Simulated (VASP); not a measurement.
# LiSn2 in VASP: further runs, part 2 of 2

VASP 6.6.1. Earlier steps stand in the parts before.

## 3. Single point, PBE

This run uses another cell than the first one, of 24.74 Å³/atom.

INCAR

```
PREC = Accurate
ENCUT = 520
EDIFF = 1E-7
ISMEAR = 0
SIGMA = 0.1
LREAL = F
LASPH = T
NELM = 100
ALGO = Fast
ISIF = 2
LWAVE = F
LCHARG = F
GGA = PE
NBANDS = 22
```

KPOINTS

```
Automatic mesh
0
Gamma
  6 6 6
```

POSCAR

```
LiSn2
1.0
    5.2191955267      0.0000000000      0.0000000000
   -2.6095977634      4.5199559135      0.0000000000
    0.0000000000      0.0000000000      3.1460790000
Li Sn
1 2
Direct
    0.0000000000      0.0000000000      0.5000000000
    0.3333333333      0.6666666667      0.0000000000
    0.6666666667      0.3333333333      0.0000000000
```

Potentials or basis: VASP PAW PBE potentials, release 64 (Li_sv, Sn_d).

Launch:

```sh
$ cat potpaw_PBE.64/Li_sv/POTCAR potpaw_PBE.64/Sn_d/POTCAR > POTCAR
$ mpirun -np 1 vasp_std > vasp.out
```

OUTCAR:

```text
PREC = Accurate
   ENCUT = 520
   EDIFF = 1E-7
   ISMEAR = 0
   LREAL = F
   LASPH = T
   NELM = 100
   ISIF = 2
   GGA = PE

 ion  position               nearest neighbor table
   1  0.000  0.000  0.500-
   2  0.333  0.667  0.000-   3 3.01   3 3.01   3 3.01
   3  0.667  0.333  0.000-   2 3.01   2 3.01   2 3.01

  LATTYP: Found a hexagonal cell.
 ALAT       =     5.2191955267
 C/A-ratio  =     0.6027900246

  Lattice vectors:

 A1 = (   5.2191955267,   0.0000000000,   0.0000000000)
 A2 = (  -2.6095977634,   4.5199559135,   0.0000000000)
 A3 = (   0.0000000000,   0.0000000000,   3.1460790000)

Analysis of symmetry for initial positions (statically):
=====================================================================
 Subroutine PRICEL returns:
 Original cell was already a primitive cell.

 Routine SETGRP: Setting up the symmetry group for a
 hexagonal supercell.

 Subroutine GETGRP returns: Found 24 space group operations
 (whereof 24 operations were pure point group operations)
 out of a pool of 24 trial point group operations.

The static configuration has the point symmetry D_6h.

Analysis of symmetry for dynamics (positions and initial velocities):
=====================================================================
 Subroutine PRICEL returns:
 Original cell was already a primitive cell.

 Routine SETGRP: Setting up the symmetry group for a
 hexagonal supercell.

 Subroutine GETGRP returns: Found 24 space group operations
 (whereof 24 operations were pure point group operations)
 out of a pool of 24 trial point group operations.

The dynamic configuration has the point symmetry D_6h.

 Subroutine INISYM returns: Found 24 space group operations
[... 105 lines left out ...]
   ISIF   =      2    stress and relaxation
   ISYM   =      2    0-nonsym 1-usesym 2-fastsym
   POTIM  = 0.5000    time-step for ionic-motion
   TEBEG  =    0.0;   TEEND  =   0.0 temperature during run
   PSTRESS=    0.0 pullay stress
   NELECT =      31.0000    total number of electrons
   NUPDOWN=      -1.0000    fix difference up-down
   EMIN   =  10.00;   EMAX   =-10.00  energy-range for DOS
   EFERMI =   0.00;   METHOD = LEGACY
   ISMEAR =     0;   SIGMA  =   0.10  broadening in eV -4-tet -1-fermi 0-gaus
   EFERMI_NEDOS =   21; number of points for ismear=-14 and -15
   IALGO  =     68    algorithm
   IMIX   =      4    mixing-type and parameters
     AMIX     =   0.40;   BMIX     =  1.00
     AMIX_MAG =   1.60;   BMIX_MAG =  1.00
  volume/ion in A,a.u.               =      24.74       166.95
  Fermi-wavevector in a.u.,A,eV,Ry     =   1.223751  2.312553 20.375617  1.497566
  Thomas-Fermi vector in A             =   2.358850
   LORBIT       =      0    0 simple, 1 ext, 2 COOP (PROOUT), +10 PAW based schemes
   GGA     = PE    functional components
   LHFCALC =     F    Hartree Fock is set to
   AEXX    =    0.0000 exact exchange contribution
   IVDW    =     0    specifies the selected vdW correction
   LEPSILON=     F    determine dielectric tensor
   LRPA    =     F    only Hartree local field effects (RPA)
 non-spin polarized calculation
 RMM-DIIS sequential band-by-band and
 Gauss-broadening in eV      SIGMA  =   0.10
  energy-cutoff  :      520.00
  volume of cell :       74.22
 maximum number of plane-waves:      2027
 NGX is ok and might be reduce to    40

 number of electron      30.9999982 magnetization

 Free energy of the ion-electron system (eV)
  ---------------------------------------------------
  ext. energy  EPLUGINS =         0.00000000
  ---------------------------------------------------
  free energy    TOTEN  =       -10.13356680 eV

  energy without entropy =      -10.12555108  energy(sigma->0) =      -10.12955894

 E-fermi :   6.2279     XC(G=0):  -9.4248

 val. band max:        6.2148167651   @ k =   0.1667   0.0000   0.0000
 cond. band min:       6.2334136075   @ k =   0.1667   0.1667   0.3333
 fundamental gap:      0.0185968424
 Fermi energy:         6.2278601682

 k-point     1 :       0.0000    0.0000    0.0000
  band No.  band energies     occupation
      1     -41.2521      2.00000
      2     -15.3712      2.00000
      3     -15.2500      2.00000
      4     -15.2500      2.00000
      5     -15.2209      2.00000
      6     -15.1469      2.00000
[... 589 lines left out ...]
     21      11.3111      0.00000
     22      13.0832      0.00000

 [... further k-points ...]
[... 5 lines left out ...]
  --------------------------------------------------------------------------------------
  -------------------------------------------------------------------------------------
  Total       -0.0586569     -0.0586569      0.0776880      0.0000000     -0.0000000     -0.0000000
  in kB       -1.2662573     -1.2662573      1.6770920      0.0000000     -0.0000000     -0.0000000
  external PRESSURE =      -0.2851408 kB  Pullay stress =       0.0000000 kB

 VOLUME and BASIS-vectors are now :
 -----------------------------------------------------------------------------
  energy-cutoff  :      520.00
  volume of cell :       74.22
      direct lattice vectors                 reciprocal lattice vectors
     5.219195527  0.000000000  0.000000000     0.191600409  0.110620548  0.000000000
    -2.609597763  4.519955913  0.000000000     0.000000000  0.221241096  0.000000000
     0.000000000  0.000000000  3.146079000     0.000000000  0.000000000  0.317855972

 POSITION                                       TOTAL-FORCE (eV/Angst)
 -----------------------------------------------------------------------------------
      0.00000      0.00000      1.57304        -0.000000      0.000000      0.000000
     -0.00000      3.01330      0.00000        -0.000000     -0.000000      0.000000
      2.60960      1.50665      0.00000         0.000000      0.000000      0.000000
 -----------------------------------------------------------------------------------
    total drift:                                0.000000     -0.000000      0.000000

  FREE ENERGIE OF THE ION-ELECTRON SYSTEM (eV)
  ---------------------------------------------------
  free  energy   TOTEN  =       -10.1335668045 eV

  energy  without entropy=      -10.1255510765  energy(sigma->0) =      -10.12955894
```

Run time: 66 s. Hardware: 1 thread of Intel Xeon 6975P-C (Granite Rapids), shared host; peak memory 0.2 GiB.

Results:

```yaml
Free_energy: -10.1336 eV
Band_gap_on_the_k_mesh: zero (an odd number of electrons rules out a gap without spin polarisation)
```

Caveat: the cutoff is under 1.25 times the usual one of these potentials, so pressure, stress and relaxed cells hold a basis-set (Pulay) error; spin-orbit coupling is left out, which moves the levels of the heavy elements.

## 4. Single point, PBE

INCAR

```
SYSTEM = LiSn2
PREC = Accurate
ENCUT = 520
EDIFF = 1E-6
ISMEAR = 0
SIGMA = 0.2
LREAL = .False.
LASPH = .True.
NELM = 100
ALGO = Fast
ISIF = 2
LWAVE = .False.
LCHARG = .False.
GGA = PE
NBANDS = 40
```

KPOINTS

```
Automatic mesh
0
Gamma
  6 6 4
  0 0 0
```

POSCAR

```
LiSn2
1.0
    5.2341074103      0.0000000000      0.0000000000
   -2.6170537052      4.5328699834      0.0000000000
    0.0000000000      0.0000000000      6.2864421325
Li Sn
2 4
Direct
    0.0000000000      0.0000000000      0.2500000000
    0.0000000000      0.0000000000      0.7500000000
    0.3333333333      0.6666666667      0.0000000000
    0.3333333333      0.6666666667      0.5000000000
    0.6666666667      0.3333333333      0.5000000000
    0.6666666667      0.3333333333      1.0000000000
```

Launch:

```sh
$ cat potpaw_PBE.64/Li_sv/POTCAR potpaw_PBE.64/Sn_d/POTCAR > POTCAR
$ mpirun -np 1 vasp_std > vasp.out
```

Run time: 3.4 min. Hardware: 1 thread of Intel Xeon 6975P-C (Granite Rapids), shared host; peak memory 0.31 GiB.

It converged, with:

```
Free energy            : -20.1269 eV
Band gap on the k mesh : zero (bands 31 and 32 overlap by 1.58 eV)
```

Levels at points of the mesh, in eV from the Fermi level:
```
           k point  band 29  band 30  band 31  band 32  band 33  band 34
(0.00, 0.00, 0.00)    -1.72    -0.36    -0.36    -0.17    -0.17    -0.17
(0.50, 0.00, 0.00)    -2.30    -2.21    -1.16    -0.01     2.79     3.10
(0.00, 0.00, 0.50)    -1.56    -1.56    -0.59    -0.59     0.59     0.59
(0.50, 0.00, 0.50)    -1.54    -1.54     0.51     0.51     1.78     1.78
```

Caveat: the cutoff is under 1.25 times the usual one of these potentials, so pressure, stress and relaxed cells hold a basis-set (Pulay) error; spin-orbit coupling is left out, which moves the levels of the heavy elements.

## 5. Relaxation of cell and atoms, PBE

INCAR

```
  ALGO = Normal
  EDIFF = 1E-6
  EDIFFG = -0.04
  ENCUT = 600
  GGA = PE
  IBRION = 2
  ISIF = 3
  ISMEAR = 0
  LASPH = T
  LCHARG = F
  LREAL = F
  LWAVE = F
  NELM = 80
  NSW = 90
  PREC = Accurate
  SIGMA = 0.1
```

KPOINTS

```
k-points
0
Gamma
  6 6 6
```

POSCAR

```
LiSn2
1.0
    5.0825560164      0.0000000000      0.0000000000
   -2.5412780082      4.4016226263      0.0000000000
    0.0000000000      0.0000000000      3.4819185252
Li Sn
1 2
Direct
    0.0000000000      0.0000000000      0.5000000000
    0.3333333333      0.6666666667      0.0000000000
    0.6666666667      0.3333333333      0.0000000000
```

Launch:

```sh
$ cat potpaw_PBE.64/Li_sv/POTCAR potpaw_PBE.64/Sn_d/POTCAR > POTCAR
$ mpirun -np 1 vasp_std > vasp.out
```

Run time: 2.3 min. Hardware: 1 thread of Intel Xeon 6975P-C (Granite Rapids), shared host; peak memory 0.24 GiB.

The run converged. Its results:

- Free energy: -10.1341 eV
- Relaxed volume: 24.77 Å³/atom
- Relaxed cell: a = 5.215 Å, b = 5.215 Å, c = 3.154 Å, α = 90.00°, β = 90.00°, γ = 120.00°
- Space group after relaxing (to 0.1 Å): P6/mmm (No. 191)
- Energy gained by relaxing: 81.2 meV/atom
- Ionic steps: 9
- Pressure after relaxing: 0.0 GPa
- Band gap on the k mesh: zero (an odd number of electrons rules out a gap without spin polarisation)

The path:
| step | energy change (eV) | largest force (eV/Å) | pressure (GPa) | volume (Å³) |
| --- | --- | --- | --- | --- |
| 1 | 0.0000 | 0.0000 | 0.16 | 77.90 |
| 2 | -0.1895 | 0.0000 | -1.22 | 78.06 |
| 3 | -0.2157 | 0.0000 | -1.49 | 78.05 |
| 4 | -0.2149 | 0.0000 | -1.78 | 77.96 |
| 5 | -0.2233 | 0.0000 | -1.63 | 78.02 |
| 6 | -0.2428 | 0.0000 | -0.31 | 74.76 |
| 7 | -0.2429 | 0.0000 | -0.10 | 74.40 |
| 8 | -0.2429 | 0.0000 | -0.18 | 74.47 |
| 9 | -0.2437 | 0.0000 | -0.02 | 74.30 |

Final structure:
```cif
data_structure
_symmetry_space_group_name_H-M 'P 1'
_symmetry_Int_Tables_number 1
_cell_length_a 5.2153
_cell_length_b 5.2153
_cell_length_c 3.1545
_cell_angle_alpha 90.000
_cell_angle_beta 90.000
_cell_angle_gamma 120.000
_cell_volume 74.30
loop_
_atom_site_label
_atom_site_type_symbol
_atom_site_fract_x
_atom_site_fract_y
_atom_site_fract_z
_atom_site_occupancy
Li1 Li 0.00000 0.00000 0.50000 1
Sn1 Sn 0.33333 0.66667 0.00000 1
Sn2 Sn 0.66667 0.33333 0.00000 1
```

Levels at points of the mesh, in eV from the Fermi level:
```csv
k point,band 13,band 14,band 15,band 16,band 17,band 18,band 19
"(0.00, 0.00, 0.00)",-4.97,-2.48,-2.48,-0.40,-0.40,2.05,4.54
"(0.50, 0.00, 0.00)",-7.99,-3.68,-2.34,3.20,3.80,4.47,5.08
"(0.00, 0.00, 0.50)",-4.49,-1.74,-0.25,-0.25,-0.14,2.76,2.76
"(0.50, 0.00, 0.50)",-5.28,-3.49,-2.23,-1.25,-0.08,2.73,3.05
```

Caveat: the cutoff is under 1.25 times the usual one of these potentials, so pressure, stress and relaxed cells hold a basis-set (Pulay) error; spin-orbit coupling is left out, which moves the levels of the heavy elements.

## 6. The runs side by side

```tsv
task	cell	k mesh	cutoff (eV)	smearing	gap on the mesh (eV)
single point	a = 5.083, b = 5.083, c = 3.482 Å, angles 90.0, 90.0, 120.0°, 3 atoms, atomic positions A	6 × 6 × 4	520	gaussian 0.1 eV	none
single point	a = 5.219, b = 5.219, c = 3.146 Å, angles 90.0, 90.0, 120.0°, 3 atoms, atomic positions B	6 × 6 × 6	520	gaussian 0.1 eV	none
single point	a = 5.234, b = 5.234, c = 6.286 Å, angles 90.0, 90.0, 120.0°, 6 atoms, atomic positions C	6 × 6 × 4	520	gaussian 0.2 eV	none
relaxation of cell and atoms	relaxed from a = 5.083, b = 5.083, c = 3.482 Å, angles 90.0, 90.0, 120.0°, 3 atoms, atomic positions B	6 × 6 × 6	600	gaussian 0.1 eV	none
```

Alike in all rows: level PBE; potentials or basis VASP PAW PBE potentials, release 64 (Li_sv, Sn_d); no spin polarisation.

Caveats: some runs use coarse meshes; the cutoff is under 1.25 times the usual one of these potentials, so pressure, stress and relaxed cells hold a basis-set (Pulay) error; spin-orbit coupling is left out, which moves the levels of the heavy elements.

Total energies depend on the potentials used, so only differences within one code and one set of settings carry meaning.

The gap in the log of VASP goes by the Fermi energy; the results here count the filled bands.